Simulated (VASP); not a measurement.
# La3N2 in VASP: notebook

La3N2 is run at these levels: PBE; tasks: single point.

All numbers are computed with VASP 6.6.1; they aren't measurements. Logs are shortened: lines on timing, memory, paths and dates and some standing lists are left out, and cuts for length are marked.

## Step 1: The cell of the first run

The typed cell holds 5 atoms: a = 6.533 Å, b = 6.533 Å, c = 5.384 Å, α = 114.38°, β = 114.38°, γ = 32.79°.

## Step 2: Single point, PBE

File INCAR:

```
SYSTEM = La3N2
PREC = Accurate
ENCUT = 520
EDIFF = 1E-7
ISMEAR = 0
SIGMA = 0.1
LREAL = .FALSE.
LASPH = .TRUE.
NELM = 80
ALGO = Normal
ISIF = 2
LWAVE = .FALSE.
LCHARG = .FALSE.
GGA = PE
NBANDS = 30
```

File KPOINTS:

```
Automatic mesh
0
G
  4 4 4
  0 0 0
```

File POSCAR:

```
La3N2
1.0
    6.2650099754     -1.8439484066     -0.1616670259
    6.2650099754      1.8439484066     -0.1616670259
   -2.1907888943      0.0000000000      4.9179145540
La N
3 2
Direct
    0.2170640645      0.4220574760      0.3196902129
    0.5779425240      0.7829359355      0.6803097871
    0.8960448339      0.1039551661      0.0000000000
    0.5671848054      0.7723579793      0.1698287548
    0.2276420207      0.4328151946      0.8301712452
```

Potentials or basis: VASP PAW PBE potentials, release 64 (La, N).

The run is started by

```bash
$ cat potpaw_PBE.64/La/POTCAR potpaw_PBE.64/N/POTCAR > POTCAR
$ mpirun -np 1 vasp_std > vasp.out
```

OUTCAR:

```text
SYSTEM = La3N2
   PREC = Accurate
   ENCUT = 520
   EDIFF = 1E-7
   ISMEAR = 0
   LREAL = .FALSE.
   LASPH = .TRUE.
   NELM = 80
   ISIF = 2
   GGA = PE

 ion  position               nearest neighbor table
   1  0.217  0.422  0.320-   4 2.50   4 2.50   5 2.69   5 2.70   3 3.62   2 3.62   2 3.62   2 3.62
                             2 3.62
   2  0.578  0.783  0.680-   5 2.50   5 2.50   4 2.69   4 2.70   3 3.62   1 3.62   1 3.62   1 3.62
                             1 3.62
   3  0.896  0.104  0.000-   4 2.66   5 2.66   5 2.67   4 2.67   1 3.62   2 3.62
   4  0.567  0.772  0.170-   1 2.50   1 2.50   3 2.66   3 2.67   2 2.69   2 2.70
   5  0.228  0.433  0.830-   2 2.50   2 2.50   3 2.66   3 2.67   1 2.69   1 2.70

  Warning from LATTYP: Got some problem with cell dimensions!
  Tried to take original basis but could not verify dimensions!
  LATTYP: Found a base centered monoclinic cell.
 ALAT       =    12.5253611471
 B/A-ratio  =     0.2944343696
 C/A-ratio  =     0.4298329341
 COS(beta)  =    -0.4290126048

  Lattice vectors:

 A1 = (  -4.0742210811,   1.8439484066,  -4.7562475281)
 A2 = (  -4.0742210811,  -1.8439484066,  -4.7562475281)
 A3 = (  -2.1907888943,   0.0000000000,   4.9179145540)

Analysis of symmetry for initial positions (statically):
=====================================================================
 Subroutine PRICEL returns:
 Original cell was already a primitive cell.

 Routine SETGRP: Setting up the symmetry group for a
 base centered monoclinic supercell.

 Subroutine GETGRP returns: Found  2 space group operations
 (whereof  2 operations were pure point group operations)
 out of a pool of  4 trial point group operations.

The static configuration has the point symmetry C_2 .

Analysis of symmetry for dynamics (positions and initial velocities):
=====================================================================
 Subroutine PRICEL returns:
 Original cell was already a primitive cell.

 Routine SETGRP: Setting up the symmetry group for a
 base centered monoclinic supercell.

 Subroutine GETGRP returns: Found  2 space group operations
 (whereof  2 operations were pure point group operations)
 out of a pool of  4 trial point group operations.

The dynamic configuration has the point symmetry C_2 .

 Subroutine INISYM returns: Found  2 space group operations
 (whereof  2 operations are pure point group operations),
 and found     1 'primitive' translations

----------------------------------------------------------------------------------------

                                     Primitive cell

  volume of cell :     112.3208

  direct lattice vectors                    reciprocal lattice vectors
     6.265009975 -1.843948407 -0.161667026     0.080736420 -0.271157261  0.035965743
     6.265009975  1.843948407 -0.161667026     0.080736420  0.271157261  0.035965743
    -2.190788894  0.000000000  4.917914554     0.005308110  0.000000000  0.205702832

  length of vectors
     6.532735411  6.532735411  5.383812733     0.285198465  0.285198465  0.205771307

  position of ions in fractional coordinates (direct lattice)
     0.217064065  0.422057476  0.319690213
     0.577942524  0.782935935  0.680309787
     0.896044834  0.103955166  0.000000000
     0.567184805  0.772357979  0.169828755
     0.227642021  0.432815195  0.830171245

  ion indices of the primitive-cell ions
   primitive index   ion index
                 1           1
                 2           2
                 3           3
                 4           4
                 5           5

----------------------------------------------------------------------------------------

 KPOINTS: Automatic mesh

Automatic generation of k-mesh.
 Grid dimensions read from file:
 generate k-points for:    4    4    4

 Generating k-lattice:

  Cartesian coordinates                     Fractional coordinates (reciprocal lattice)
     0.020184105 -0.067789315  0.008991436     0.250000000 -0.000000000  0.000000000
     0.020184105  0.067789315  0.008991436    -0.000000000  0.250000000  0.000000000
     0.001327028  0.000000000  0.051425708     0.000000000  0.000000000  0.250000000

  Length of vectors
     0.071299616  0.071299616  0.051442827

  Shift w.r.t. Gamma in fractional coordinates (k-lattice)
     0.000000000  0.000000000  0.000000000

 Subroutine IBZKPT returns following result:
 ===========================================

 Found     24 irreducible k-points:

 Following reciprocal coordinates:
            Coordinates               Weight
  0.000000  0.000000  0.000000      1.000000
  0.250000  0.000000  0.000000      4.000000
  0.500000  0.000000  0.000000      2.000000
  0.250000  0.250000  0.000000      2.000000
  0.500000  0.250000  0.000000      4.000000
 -0.250000  0.250000  0.000000      2.000000
[... 16 lines left out ...]
 -0.250000  0.250000  0.500000      2.000000
  0.500000  0.500000  0.500000      1.000000
   k-points           NKPTS =     24   k-points in BZ     NKDIM =     24   number of bands    NBANDS=     30
   number of dos      NEDOS =    301   number of ions     NIONS =      5
   total plane-waves  NPLWV = 100000
   dimension x,y,z NGX =    50 NGY =   50 NGZ =   40
   dimension x,y,z NGXF=   100 NGYF=  100 NGZF=   80
   ions per type =               3   2
   NGX,Y,Z   is equivalent  to a cutoff of  12.72, 12.72, 12.35 a.u.
   NGXF,Y,Z  is equivalent  to a cutoff of  25.45, 25.45, 24.70 a.u.
 SYSTEM =  La3N2
   PREC   = accura    normal or accurate (medium, high low for compatibility)
   ISTART =      0    job   : 0-new  1-cont  2-samecut
   ICHARG =      2    charge: 1-file 2-atom 10-const
   ISPIN  =      1    spin polarized calculation?
   LNONCOLLINEAR =      F non collinear calculations
   LSORBIT =      F    spin-orbit coupling
   LASPH  =      T    aspherical Exc in radial PAW
   ENCUT  =  520.0 eV  38.22 Ry    6.18 a.u.  12.15 12.15 10.01*2*pi/ulx,y,z
   NELM   =     80;   NELMIN=  2; NELMDL= -5     # of ELM steps
   EDIFF  = 0.1E-06   stopping-criterion for ELM
   LREAL  =      F    real-space projection
   EDIFFG = 0.1E-05   stopping-criterion for IOM
   NSW    =      0    number of steps for IOM
   IBRION =     -1    ionic relax: 0-MD 1-quasi-New 2-CG
   NFREE  =      0    steps in history (QN), initial steepest desc. (CG)
   ISIF   =      2    stress and relaxation
   ISYM   =      2    0-nonsym 1-usesym 2-fastsym
   POTIM  = 0.5000    time-step for ionic-motion
   TEBEG  =    0.0;   TEEND  =   0.0 temperature during run
   PSTRESS=    0.0 pullay stress
   NELECT =      43.0000    total number of electrons
   NUPDOWN=      -1.0000    fix difference up-down
   EMIN   =  10.00;   EMAX   =-10.00  energy-range for DOS
   EFERMI =   0.00;   METHOD = LEGACY
   ISMEAR =     0;   SIGMA  =   0.10  broadening in eV -4-tet -1-fermi 0-gaus
   EFERMI_NEDOS =   21; number of points for ismear=-14 and -15
   IALGO  =     38    algorithm
   IMIX   =      4    mixing-type and parameters
     AMIX     =   0.40;   BMIX     =  1.00
     AMIX_MAG =   1.60;   BMIX_MAG =  1.00
  volume/ion in A,a.u.               =      22.46       151.60
  Fermi-wavevector in a.u.,A,eV,Ry     =   1.188715  2.246345 19.225606  1.413042
  Thomas-Fermi vector in A             =   2.324838
   LORBIT       =      0    0 simple, 1 ext, 2 COOP (PROOUT), +10 PAW based schemes
   GGA     = PE    functional components
   LHFCALC =     F    Hartree Fock is set to
   AEXX    =    0.0000 exact exchange contribution
   IVDW    =     0    specifies the selected vdW correction
   LEPSILON=     F    determine dielectric tensor
   LRPA    =     F    only Hartree local field effects (RPA)
 non-spin polarized calculation
 Gauss-broadening in eV      SIGMA  =   0.10
  energy-cutoff  :      520.00
  volume of cell :      112.32
 maximum number of plane-waves:      3046
 NGX is ok and might be reduce to    50
   NGX = 25   NGY = 25   NGZ = 21

 number of electron      42.9999999 magnetization

 Free energy of the ion-electron system (eV)
  ---------------------------------------------------
  ext. energy  EPLUGINS =         0.00000000
  ---------------------------------------------------
  free energy    TOTEN  =       -36.56659058 eV

  energy without entropy =      -36.54540931  energy(sigma->0) =      -36.55599994

 E-fermi :   8.5948     XC(G=0): -10.2304

 val. band max:        8.5459487419   @ k =   0.0000   0.0000   0.5000
 cond. band min:       8.6249158648   @ k =   0.2500   0.0000   0.2500
 fundamental gap:      0.0789671230
 Fermi energy:         8.5947552340

 k-point     1 :       0.0000    0.0000    0.0000
  band No.  band energies     occupation
      1     -23.8782      2.00000
      2     -23.6460      2.00000
      3     -23.5190      2.00000
      4      -8.6419      2.00000
      5      -8.0752      2.00000
      6      -8.0309      2.00000
[... 22 lines left out ...]
     29      10.6476      0.00000
     30      10.9127      0.00000

 k-point     2 :       0.2500    0.0000    0.0000
  band No.  band energies     occupation
      1     -23.7944      2.00000
      2     -23.6114      2.00000
      3     -23.5069      2.00000
      4      -8.3841      2.00000
      5      -8.0800      2.00000
      6      -7.9360      2.00000
[... 22 lines left out ...]
     29      10.8334      0.00000
     30      11.0359      0.00000

 k-point     3 :       0.5000    0.0000    0.0000
  band No.  band energies     occupation
      1     -23.7010      2.00000
      2     -23.5502      2.00000
      3     -23.5286      2.00000
      4      -8.6451      2.00000
      5      -8.4200      2.00000
      6      -8.3096      2.00000
[... 22 lines left out ...]
     29      11.0056      0.00000
     30      11.0734      0.00000

 k-point     4 :       0.2500    0.2500    0.0000
  band No.  band energies     occupation
      1     -23.8451      2.00000
      2     -23.6771      2.00000
      3     -23.5234      2.00000
      4      -8.5830      2.00000
      5      -8.2049      2.00000
      6      -7.9002      2.00000
[... 616 lines left out ...]
     29      10.8339      0.00000
     30      10.9630      0.00000

 k-point    23 :      -0.2500    0.2500    0.5000
  band No.  band energies     occupation
      1     -23.7001      2.00000
      2     -23.5480      2.00000
      3     -23.5267      2.00000
      4      -9.0194      2.00000
      5      -8.7848      2.00000
      6      -7.9902      2.00000
[... 22 lines left out ...]
     29      10.8866      0.00000
     30      10.9747      0.00000

 k-point    24 :       0.5000    0.5000    0.5000
  band No.  band energies     occupation
      1     -23.7894      2.00000
      2     -23.6406      2.00000
      3     -23.6160      2.00000
      4      -8.9961      2.00000
      5      -8.4189      2.00000
      6      -7.8278      2.00000
[... 22 lines left out ...]
     29      10.9290      0.00000
     30      10.9460      0.00000

------------------------ aborting loop because EDIFF is reached ----------------------------------------

  FORCE on cell =-STRESS in cart. coord.  units (eV):
  Direction    XX          YY          ZZ          XY          YZ          ZX
  --------------------------------------------------------------------------------------
  -------------------------------------------------------------------------------------
  Total       -0.1790738     -0.0844437     -0.1697234      0.0000000      0.0000000      0.0294344
  in kB       -2.5543609     -1.2045295     -2.4209846      0.0000000      0.0000000      0.4198607
  external PRESSURE =      -2.0599584 kB  Pullay stress =       0.0000000 kB

 VOLUME and BASIS-vectors are now :
 -----------------------------------------------------------------------------
  energy-cutoff  :      520.00
  volume of cell :      112.32
      direct lattice vectors                 reciprocal lattice vectors
     6.265009975 -1.843948407 -0.161667026     0.080736420 -0.271157261  0.035965743
     6.265009975  1.843948407 -0.161667026     0.080736420  0.271157261  0.035965743
    -2.190788894  0.000000000  4.917914554     0.005308110  0.000000000  0.205702832

 POSITION                                       TOTAL-FORCE (eV/Angst)
 -----------------------------------------------------------------------------------
      3.30373      0.37800      1.46888        -0.007450      0.003078     -0.006021
      7.03550      0.37800      3.12570         0.007450      0.003078      0.006021
      6.26501     -1.46057     -0.16167        -0.000000     -0.009998     -0.000000
      8.02019      0.37833      0.61864         0.013125      0.001921      0.004470
      2.31904      0.37833      3.97594        -0.013125      0.001921     -0.004470
 -----------------------------------------------------------------------------------
    total drift:                                0.000000      0.000622      0.000000

  FREE ENERGIE OF THE ION-ELECTRON SYSTEM (eV)
  ---------------------------------------------------
  free  energy   TOTEN  =       -36.5665905768 eV

  energy  without entropy=      -36.5454093076  energy(sigma->0) =      -36.55599994
```

Run time: 3.4 min. Hardware: 1 thread of Intel Xeon Platinum 8488C (Sapphire Rapids), shared host; peak memory 0.35 GiB.

Results:

```yaml
Free_energy: -36.5666 eV
Pressure: -0.2 GPa
Largest_force: 0.014 eV/Å
Band_gap_on_the_k_mesh: zero (an odd number of electrons rules out a gap without spin polarisation)
```

Forces in eV/Å, atoms in the order of the input:
```
La  -0.007  0.003 -0.006
La   0.007  0.003  0.006
La   0.000 -0.010  0.000
N    0.013  0.002  0.004
N   -0.013  0.002 -0.004
```

Stress tensor (GPa, compression positive):
```
-0.26  0.00  0.04
 0.00 -0.12  0.00
 0.04  0.00 -0.24
```

Caveat: the k points lie up to 0.45 Å⁻¹ apart, too coarse for converged energies and pressures of a metal; spin-orbit coupling is left out, which moves the levels of the heavy elements.

(Part 1 of 2 ends here.)

The gap in the log of VASP goes by the Fermi energy; the results here count the filled bands.